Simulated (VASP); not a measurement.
**Mg2SO: single point with PBE**

Mg2SO:

```xyz
4
Lattice="3.6901 0.0000 0.0000 -1.8451 3.1957 0.0000 0.0000 0.0000 6.0353" Properties=species:S:1:pos:R:3 pbc="T T T"
O     1.8451    1.0652   -0.0003
S     0.0000    2.1305    2.9950
Mg    1.8451    1.0652    4.0428
Mg    0.0000    2.1305    0.5067
```

```json
{"Program": "VASP 6.6.1", "Task": "single point", "Functional": "PBE", "Potentials or basis": "VASP PAW PBE potentials, release 64 (O, S, Mg)", "Cutoff": "600 eV", "k mesh": "6 × 6 × 4", "Occupations": "gaussian, width 0.01 eV", "Spin": "no spin polarisation"}
```

The pressure is -2.4 GPa, the largest force is 0.105 eV/Å and the band gap on the k mesh is 1.44 eV.

Forces on the atoms (eV/Å):
```
O    0.000  0.000 -0.105
S    0.000  0.000  0.090
Mg   0.000  0.000 -0.016
Mg   0.000  0.000  0.031
```

Stress tensor (GPa, compression positive):
```
-2.28  0.00  0.00
 0.00 -2.28  0.00
 0.00  0.00 -2.56
```

Levels at points of the mesh, in eV from the valence-band top:
| k point | band 6 | band 7 | band 8 | band 9 | band 10 | band 11 |
| --- | --- | --- | --- | --- | --- | --- |
| (0.00, 0.00, 0.00) | -1.14 | 0.00 | 0.00 | 1.44 | 5.86 | 8.09 |
| (0.50, 0.00, 0.00) | -2.25 | -1.72 | -0.67 | 4.72 | 4.94 | 5.57 |
| (0.00, 0.00, 0.50) | -1.93 | -0.01 | -0.01 | 3.33 | 5.13 | 6.47 |
| (0.50, 0.00, 0.50) | -1.88 | -1.50 | -0.75 | 3.91 | 5.05 | 6.30 |

It took 47 s on 1 thread of Intel Xeon 8481C (shared host), peak memory 0.21 GiB.
